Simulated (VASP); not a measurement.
Wanted: the native input for a VASP 6.6.1 run.

```
Task                   : single point
Functional             : PBEsol
Potentials or basis    : VASP PAW PBE potentials, release 64 (Tm_3, I), 4f in core
Cutoff                 : 500 eV
k mesh                 : 8 × 8 × 4
Occupations            : tetrahedron
Spin                   : no spin polarisation
Dipole correction      : no
Mended                 : yes
Further INCAR settings : ALGO = Normal; EDIFF = 1e-06; NBANDS = 28
```

The structure of Tm2I3 lies in POSCAR:

```
Tm2I3
1.0
    4.5160660999      0.0000000000      0.0000000000
    0.0000000000      4.5160660999      0.0000000000
    0.0000000000      0.0000000000     14.0269837390
Tm I
2 3
Direct
    0.0000000000      0.0000000000      0.0000000000
    0.5000000000      0.5000000000      0.0000000000
    0.5000000000      0.5000000000      0.8011194324
    0.5000000000      0.5000000000      0.1988805676
    0.5000000000      0.5000000000      0.5000000000
```

The input as run:

INCAR

```
PREC = Accurate
ENCUT = 500
EDIFF = 1E-6
ISMEAR = -4
SIGMA = 0.1
LREAL = F
LASPH = T
NELM = 200
ALGO = Normal
ISIF = 2
LWAVE = F
LCHARG = F
GGA = PS
NBANDS = 28
GGA_COMPAT = F
LMAXMIX = 6
```

KPOINTS

```
regular mesh
0
Gamma
  8 8 4
```

Potentials or basis: VASP PAW PBE potentials, release 64 (Tm_3, I), 4f in core.

Launch:

```console
$ cat potpaw_PBE.64/Tm_3/POTCAR potpaw_PBE.64/I/POTCAR > POTCAR
$ mpirun -np 1 vasp_std > vasp.out
```

Results of the run:

```
Pressure               : -0.8 GPa
Largest force          : 0.198 eV/Å
Band gap on the k mesh : zero (an odd number of electrons rules out a gap without spin polarisation)
```

Caveat: the PAW data sets were made with another functional, which shifts forces and pressure a little; spin-orbit coupling is left out, which moves the levels of the heavy elements; this functional lacks dispersion, which binds the layers, so the pressure and a relaxed spacing across them are unreliable; the 4f electrons are frozen in the core, so they carry no moment and show no levels; an odd number of electrons without spin polarisation forces a metal; a magnetic or distorted state may lie lower; the run has no spin polarisation.

Run time: 5.9 min on 1 thread of Intel(R) Xeon(R) 6975P-C (Granite Rapids), on a shared host, peak memory 0.56 GiB.
